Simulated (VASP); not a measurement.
Here is a VASP 6.6.1 calculation.

The input INCAR:

```
PREC = Accurate
ENCUT = 520
EDIFF = 1E-6
ISMEAR = 0
SIGMA = 0.05
LREAL = False
LASPH = True
NELM = 120
ALGO = Normal
ISIF = 2
LWAVE = False
LCHARG = False
LDIPOL = True
IDIPOL = 3
DIPOL = 0.5 0.5 0.380
GGA = PE
IVDW = 12
NBANDS = 26
GGA_COMPAT = False
NELMDL = -8
```

Contents of KPOINTS:

```
Automatic mesh
0
Gamma
  9 9 1
```

File POSCAR:

```
ZnO
1.0
    3.2718507611      0.0000000000      0.0000000000
   -1.6359253806      2.8335058765      0.0000000000
    0.0000000000      0.0000000000     17.5000000000
Zn O
2 2
Direct
    0.3333333333      0.6666666667      0.2571428571
    0.3333333333      0.6666666667      0.5028571429
    0.6666666667      0.3333333333      0.2571428571
    0.6666666667      0.3333333333      0.5028571429
```

Potentials or basis: VASP PAW PBE potentials, release 64 (Zn, O).

Launch:

```bash
$ cat potpaw_PBE.64/Zn/POTCAR potpaw_PBE.64/O/POTCAR > POTCAR
$ mpirun -np 1 vasp_std > vasp.out
```

Q: What does it give for the band gap on the k mesh?

A: 1.36 eV, direct.

Q: Estimate the dispersion energy per atom.

A: -0.102 eV.

Forces in eV/Å, atoms in the order of the input:
```
Zn   0.000  0.000  0.052
Zn   0.000  0.000 -0.052
O    0.000  0.000  0.000
O    0.000  0.000  0.000
```

Run time: the PBE+D3(BJ) single point behind this (4 atoms in its input) took 83 s (wall time) on one MPI rank of Intel Xeon Platinum 8259CL (Skylake/Cascade Lake). The host was shared with other jobs, which can slow a run.
